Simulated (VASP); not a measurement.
# TiAs (P6_3/mmc) in VASP: single point with LDA

Aim: the single point of TiAs with LDA.

All numbers are computed with VASP 6.6.1; they aren't measurements. Logs are shortened: lines on timing, memory, paths and dates and some standing lists are left out, and cuts for length are marked.

### Step 1. The cell of the first run

Symmetry: P6_3/mmc, No. 194, hexagonal system. Conventional cell: a = 3.791 Å, b = 3.791 Å, c = 12.774 Å, α = 90.00°, β = 90.00°, γ = 120.00°. Within 3.6 Å of Ti (site symmetry 3m) lie 6 As at 2.71 Å and 1 Ti at 3.19 Å. As (site symmetry -3m) has 6 Ti at 2.71 Å within 3.6 Å. As (site symmetry -6m2) has 6 Ti at 2.71 Å within 3.6 Å.

### Step 2. Single point, LDA

File INCAR:

```
  PREC = Accurate
  ENCUT = 500
  EDIFF = 1E-6
  ISMEAR = -1
  SIGMA = 0.1
  LREAL = False
  LASPH = True
  NELM = 120
  ALGO = Normal
  ISIF = 2
  LWAVE = False
  LCHARG = False
  GGA = CA
  NBANDS = 44
  GGA_COMPAT = False
```

File KPOINTS:

```
regular mesh
0
Gamma
  9 9 3
```

File POSCAR:

```
TiAs
1.0
    3.7905206944      0.0000000000      0.0000000000
   -1.8952603472      3.2826843862      0.0000000000
    0.0000000000      0.0000000000     12.7735354906
Ti As
4 4
Direct
    0.3333333333      0.6666666667      0.1250000000
    0.6666666667      0.3333333333      0.6250000000
    0.3333333333      0.6666666667      0.3750000000
    0.6666666667      0.3333333333      0.8750000000
    0.0000000000      0.0000000000      0.0000000000
    0.0000000000      0.0000000000      0.5000000000
    0.3333333333      0.6666666667      0.7500000000
    0.6666666667      0.3333333333      0.2500000000
```

Potentials or basis: VASP PAW LDA potentials, release 64 (Ti_sv, As).

On the command line:

```sh
$ cat potpaw_LDA.64/Ti_sv/POTCAR potpaw_LDA.64/As/POTCAR > POTCAR
$ mpirun -np 1 vasp_std > vasp.out
```

OUTCAR:

```text
PREC = Accurate
   ENCUT = 500
   EDIFF = 1E-6
   ISMEAR = -1
   LREAL = False
   LASPH = True
   NELM = 120
   ISIF = 2
   GGA = CA

 ion  position               nearest neighbor table
   1  0.333  0.667  0.125-   8 2.71   5 2.71   5 2.71   8 2.71   5 2.71   8 2.71
   2  0.667  0.333  0.625-   7 2.71   6 2.71   6 2.71   7 2.71   6 2.71   7 2.71
   3  0.333  0.667  0.375-   8 2.71   6 2.71   6 2.71   8 2.71   6 2.71   8 2.71
   4  0.667  0.333  0.875-   7 2.71   5 2.71   5 2.71   7 2.71   5 2.71   7 2.71
   5  0.000  0.000  0.000-   1 2.71   4 2.71   4 2.71   1 2.71   4 2.71   1 2.71
   6  0.000  0.000  0.500-   3 2.71   2 2.71   3 2.71   2 2.71   2 2.71   3 2.71
   7  0.333  0.667  0.750-   2 2.71   4 2.71   2 2.71   4 2.71   2 2.71   4 2.71
   8  0.667  0.333  0.250-   1 2.71   3 2.71   1 2.71   3 2.71   1 2.71   3 2.71

  LATTYP: Found a hexagonal cell.
 ALAT       =     3.7905206944
 C/A-ratio  =     3.3698630137

  Lattice vectors:

 A1 = (   3.7905206944,   0.0000000000,   0.0000000000)
 A2 = (  -1.8952603472,   3.2826843862,   0.0000000000)
 A3 = (   0.0000000000,   0.0000000000,  12.7735354906)

Analysis of symmetry for initial positions (statically):
=====================================================================
 Subroutine PRICEL returns:
 Original cell was already a primitive cell.

 Routine SETGRP: Setting up the symmetry group for a
 hexagonal supercell.

 Subroutine GETGRP returns: Found 24 space group operations
 (whereof 12 operations were pure point group operations)
 out of a pool of 24 trial point group operations.

The static configuration has the point symmetry D_3d.
 The point group associated with its full space group is D_6h.

Analysis of symmetry for dynamics (positions and initial velocities):
=====================================================================
 Subroutine PRICEL returns:
 Original cell was already a primitive cell.

 Routine SETGRP: Setting up the symmetry group for a
 hexagonal supercell.

 Subroutine GETGRP returns: Found 24 space group operations
 (whereof 12 operations were pure point group operations)
 out of a pool of 24 trial point group operations.

The dynamic configuration has the point symmetry D_3d.
 The point group associated with its full space group is D_6h.

 Subroutine INISYM returns: Found 24 space group operations
 (whereof 12 operations are pure point group operations),
 and found     1 'primitive' translations

----------------------------------------------------------------------------------------

                                     Primitive cell

  volume of cell :     158.9422

  direct lattice vectors                    reciprocal lattice vectors
     3.790520694  0.000000000  0.000000000     0.263815998  0.152314369  0.000000000
    -1.895260347  3.282684386  0.000000000     0.000000000  0.304628737  0.000000000
     0.000000000  0.000000000 12.773535491     0.000000000  0.000000000  0.078286861

  length of vectors
     3.790520694  3.790518245 12.773535491     0.304628541  0.304628737  0.078286861

  position of ions in fractional coordinates (direct lattice)
     0.333333333  0.666666667  0.125000000
     0.666666667  0.333333333  0.625000000
     0.333333333  0.666666667  0.375000000
     0.666666667  0.333333333  0.875000000
     0.000000000  0.000000000  0.000000000
     0.000000000  0.000000000  0.500000000
     0.333333333  0.666666667  0.750000000
     0.666666667  0.333333333  0.250000000

  ion indices of the primitive-cell ions
   primitive index   ion index
                 1           1
                 2           2
                 3           3
                 4           4
                 5           5
                 6           6
                 7           7
                 8           8

----------------------------------------------------------------------------------------

 KPOINTS: regular mesh

Automatic generation of k-mesh.
 Grid dimensions read from file:
 generate k-points for:    9    9    3

 Generating k-lattice:

  Cartesian coordinates                     Fractional coordinates (reciprocal lattice)
     0.029312889  0.016923819  0.000000000     0.111111111  0.000000000  0.000000000
     0.000000000  0.033847637  0.000000000     0.000000000  0.111111111  0.000000000
     0.000000000  0.000000000  0.026095620     0.000000000  0.000000000  0.333333333

  Length of vectors
     0.033847616  0.033847637  0.026095620

  Shift w.r.t. Gamma in fractional coordinates (k-lattice)
     0.000000000  0.000000000  0.000000000

 Subroutine IBZKPT returns following result:
 ===========================================

 Found     24 irreducible k-points:

 Following reciprocal coordinates:
            Coordinates               Weight
  0.000000  0.000000  0.000000      1.000000
  0.111111  0.000000  0.000000      6.000000
  0.222222  0.000000  0.000000      6.000000
  0.333333 -0.000000  0.000000      6.000000
  0.444444  0.000000  0.000000      6.000000
  0.111111  0.111111  0.000000      6.000000
[... 16 lines left out ...]
  0.333333  0.222222  0.333333     24.000000
  0.333333  0.333333  0.333333      4.000000
   k-points           NKPTS =     24   k-points in BZ     NKDIM =     24   number of bands    NBANDS=     44
   number of dos      NEDOS =    301   number of ions     NIONS =      8
   total plane-waves  NPLWV =  75264
   dimension x,y,z NGX =    28 NGY =   28 NGZ =   96
   dimension x,y,z NGXF=    56 NGYF=   56 NGZF=  192
   ions per type =               4   4
   NGX,Y,Z   is equivalent  to a cutoff of  12.28, 12.28, 12.49 a.u.
   NGXF,Y,Z  is equivalent  to a cutoff of  24.56, 24.56, 24.99 a.u.
 SYSTEM =  unknown system
   PREC   = accura    normal or accurate (medium, high low for compatibility)
   ISTART =      0    job   : 0-new  1-cont  2-samecut
   ICHARG =      2    charge: 1-file 2-atom 10-const
   ISPIN  =      1    spin polarized calculation?
   LNONCOLLINEAR =      F non collinear calculations
   LSORBIT =      F    spin-orbit coupling
   LASPH  =      T    aspherical Exc in radial PAW
   ENCUT  =  500.0 eV  36.75 Ry    6.06 a.u.   6.91  6.91 23.29*2*pi/ulx,y,z
   NELM   =    120;   NELMIN=  2; NELMDL= -5     # of ELM steps
   EDIFF  = 0.1E-05   stopping-criterion for ELM
   LREAL  =      F    real-space projection
   EDIFFG = 0.1E-04   stopping-criterion for IOM
   NSW    =      0    number of steps for IOM
   IBRION =     -1    ionic relax: 0-MD 1-quasi-New 2-CG
   NFREE  =      0    steps in history (QN), initial steepest desc. (CG)
   ISIF   =      2    stress and relaxation
   ISYM   =      2    0-nonsym 1-usesym 2-fastsym
   POTIM  = 0.5000    time-step for ionic-motion
   TEBEG  =    0.0;   TEEND  =   0.0 temperature during run
   PSTRESS=    0.0 pullay stress
   NELECT =      68.0000    total number of electrons
   NUPDOWN=      -1.0000    fix difference up-down
   EMIN   =  10.00;   EMAX   =-10.00  energy-range for DOS
   EFERMI =   0.00;   METHOD = LEGACY
   ISMEAR =    -1;   SIGMA  =   0.10  broadening in eV -4-tet -1-fermi 0-gaus
   EFERMI_NEDOS =   21; number of points for ismear=-14 and -15
   IALGO  =     38    algorithm
   IMIX   =      4    mixing-type and parameters
     AMIX     =   0.40;   BMIX     =  1.00
     AMIX_MAG =   1.60;   BMIX_MAG =  1.00
  volume/ion in A,a.u.               =      19.87       134.07
  Fermi-wavevector in a.u.,A,eV,Ry     =   1.233573  2.331114 20.704008  1.521702
  Thomas-Fermi vector in A             =   2.368298
   LORBIT       =      0    0 simple, 1 ext, 2 COOP (PROOUT), +10 PAW based schemes
   GGA     = CA    functional components
   LHFCALC =     F    Hartree Fock is set to
   AEXX    =    0.0000 exact exchange contribution
   IVDW    =     0    specifies the selected vdW correction
   LEPSILON=     F    determine dielectric tensor
   LRPA    =     F    only Hartree local field effects (RPA)
 non-spin polarized calculation
  energy-cutoff  :      500.00
  volume of cell :      158.94
 maximum number of plane-waves:      4059
 NGX is ok and might be reduce to    28

 number of electron      68.0000005 magnetization

 Free energy of the ion-electron system (eV)
  ---------------------------------------------------
  ext. energy  EPLUGINS =         0.00000000
  ---------------------------------------------------
  free energy    TOTEN  =       -62.08997255 eV

  energy without entropy =      -61.86516082  energy(sigma->0) =      -61.97756669

 E-fermi :   6.4152     XC(G=0): -10.7943

 val. band max:        6.4042840656   @ k =   0.2222   0.0000   0.0000
 cond. band min:       6.4173422017   @ k =   0.2222   0.1111   0.0000
 fundamental gap:      0.0130581361
 Fermi energy:         6.4151695967

 k-point     1 :       0.0000    0.0000    0.0000
  band No.  band energies     occupation
      1     -50.5484      2.00000
      2     -50.5468      2.00000
      3     -50.5415      2.00000
      4     -50.5399      2.00000
      5     -27.1928      2.00000
      6     -27.1928      2.00000
[... 36 lines left out ...]
     43       7.2372      0.00054
     44       7.2863      0.00033

 k-point     2 :       0.1111    0.0000    0.0000
  band No.  band energies     occupation
      1     -50.5480      2.00000
      2     -50.5466      2.00000
      3     -50.5411      2.00000
      4     -50.5397      2.00000
      5     -27.1980      2.00000
      6     -27.1958      2.00000
[... 36 lines left out ...]
     43       7.4857      0.00004
     44       7.7089      0.00000

 k-point     3 :       0.2222    0.0000    0.0000
  band No.  band energies     occupation
      1     -50.5471      2.00000
      2     -50.5458      2.00000
      3     -50.5402      2.00000
      4     -50.5389      2.00000
      5     -27.2109      2.00000
      6     -27.2077      2.00000
[... 976 lines left out ...]
     43       7.6442      0.00001
     44       7.7100      0.00000

 k-point    24 :       0.3333    0.3333    0.3333
  band No.  band energies     occupation
      1     -50.5444      2.00000
      2     -50.5444      2.00000
      3     -50.5375      2.00000
      4     -50.5375      2.00000
      5     -27.2231      2.00000
      6     -27.2212      2.00000
[... 36 lines left out ...]
     43       7.7101      0.00000
     44       7.7128      0.00000

------------------------ aborting loop because EDIFF is reached ----------------------------------------

  FORCE on cell =-STRESS in cart. coord.  units (eV):
  Direction    XX          YY          ZZ          XY          YZ          ZX
  --------------------------------------------------------------------------------------
  -------------------------------------------------------------------------------------
  Total      -16.2246023    -16.2245743    -18.4506359      0.0000000     -0.0000000      0.0000000
  in kB     -163.5481069   -163.5478250   -185.9870903      0.0000000     -0.0000000      0.0000000
  external PRESSURE =    -171.0276741 kB  Pullay stress =       0.0000000 kB

 VOLUME and BASIS-vectors are now :
 -----------------------------------------------------------------------------
  energy-cutoff  :      500.00
  volume of cell :      158.94
      direct lattice vectors                 reciprocal lattice vectors
     3.790520694  0.000000000  0.000000000     0.263815998  0.152314369  0.000000000
    -1.895260347  3.282684386  0.000000000     0.000000000  0.304628737  0.000000000
     0.000000000  0.000000000 12.773535491     0.000000000  0.000000000  0.078286861

 POSITION                                       TOTAL-FORCE (eV/Angst)
 -----------------------------------------------------------------------------------
     -0.00000      2.18846      1.59669        -0.000000      0.000000     -0.527084
      1.89526      1.09423      7.98346        -0.000000     -0.000000     -0.527084
     -0.00000      2.18846      4.79008        -0.000000      0.000000      0.527084
      1.89526      1.09423     11.17684        -0.000000      0.000000      0.527084
      0.00000      0.00000      0.00000        -0.000000      0.000000      0.000000
      0.00000      0.00000      6.38677        -0.000000      0.000000      0.000000
     -0.00000      2.18846      9.58015         0.000000      0.000000      0.000000
      1.89526      1.09423      3.19338         0.000000     -0.000000      0.000000
 -----------------------------------------------------------------------------------
    total drift:                               -0.000000      0.000000     -0.000000

  FREE ENERGIE OF THE ION-ELECTRON SYSTEM (eV)
  ---------------------------------------------------
  free  energy   TOTEN  =       -62.0899725542 eV

  energy  without entropy=      -61.8651608192  energy(sigma->0) =      -61.97756669
```

Wall time 3.9 min (1 thread of Intel Xeon 8481C, shared host); peak memory 0.28 GiB.

Results:

```yaml
Free_energy: -62.0900 eV
Pressure: -17.1 GPa
Largest_force: 0.527 eV/Å
Band_gap_on_the_k_mesh: zero (bands 34 and 35 overlap by 0.58 eV)
```

Forces in eV/Å, atoms in the order of the input:
```
Ti   0.000  0.000 -0.527
Ti   0.000  0.000 -0.527
Ti   0.000  0.000  0.527
Ti   0.000  0.000  0.527
As   0.000  0.000  0.000
As   0.000  0.000  0.000
As   0.000  0.000  0.000
As   0.000  0.000  0.000
```

Stress tensor (GPa, compression positive):
```
-16.35   0.00   0.00
  0.00 -16.35   0.00
  0.00   0.00 -18.60
```

Caveat: the cell stands under tension.
